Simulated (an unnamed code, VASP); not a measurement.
**One calculation of SnS2, two programs**

INCAR

```
PREC = Accurate
ENCUT = 400
EDIFF = 1E-6
ISMEAR = 0
SIGMA = 0.02
LREAL = False
LASPH = True
NELM = 120
ALGO = Normal
ISIF = 2
LWAVE = False
LCHARG = False
LDIPOL = True
IDIPOL = 3
DIPOL = 0.5 0.5 0.500
GGA = PE
IVDW = 12
NBANDS = 20
GGA_COMPAT = False
NELMDL = -8
```

KPOINTS

```
Automatic mesh
0
Gamma
  9 9 1
```

The input POSCAR:

```
SnS2
1.0
    3.7380000000      0.0000000000      0.0000000000
   -1.8690000000      3.2372029593      0.0000000000
    0.0000000000      0.0000000000     31.9155374534
S Sn
2 1
Direct
    0.0000000000      0.0000000000      0.4559292463
    0.6666666667      0.3333333333      0.5440994676
    0.3333333333      0.6666666667      0.5000146862
```

Input for the unnamed code:

```yaml
crystal:
  lattice:
    - [3.738, 0.0, 0.0]
    - [-1.869, 3.2372029593, 0.0]
    - [0.0, 0.0, 31.9155374534]
  atoms:
    - { symbol: S, position: [0.0, 0.0, 0.4559292463] }
    - { symbol: Sn, position: [0.3333333333, 0.6666666667, 0.5000146862] }
    - { symbol: S, position: [0.6666666667, 0.3333333333, 0.5440994676] }
  periodic: [true, true, false]
basis:
  ecutwfc: 420
kpoints:
  mp_grid: { grid: [9, 9, 1] }
hamiltonian:
  xc: pbe
  dispersion: d3bj
scf:
  occupations: { method: gaussian, width: 0.02 }
output:
  forces: true
  stress: true
  eigenvalues: true
```

Alike in both runs: task single point; functional PBE; dispersion D3(BJ); k mesh 9 × 9 × 1; occupations gaussian, width 0.02 eV; no spin polarisation.

|  | VASP | unnamed code |
| --- | --- | --- |
| version | VASP 6.6.1 | unnamed code |
| potentials or method | VASP PAW PBE potentials, release 64 (S, Sn_d), cutoff 400 eV | scalar-relativistic, plane waves, PAW |
| valence electrons in the cell | 26 | 26 |

The unnamed code gave:

| Item | Value |
| --- | --- |
| gap on the k mesh at the Fermi level (eV) | 1.82 |
| least direct gap on the mesh (eV) | 1.97 |
| rms of the force components (eV/Å) | 0.248 |

**Question.** What did VASP give for the same quantities?

**Answer.** gap on the k mesh at the Fermi level (eV): 1.83; least direct gap on the mesh (eV): 1.97; rms of the force components (eV/Å): 0.247.

The unnamed code's warnings: structure snapped to symmetry.

Time and hardware:

- unnamed code: 4.7 s of wall time on 1 thread of an Intel Xeon Platinum 8488C (Sapphire Rapids), started by `dft run input.yaml --threads 1 --pin off --max-ram 3072MiB --backend cpu --events-out ev --progress --plain --runs-dir out`.

Each time is that of a single run on a shared host, so it is rough. A run may also have computed things that aren't shown. The unnamed code was a development build.
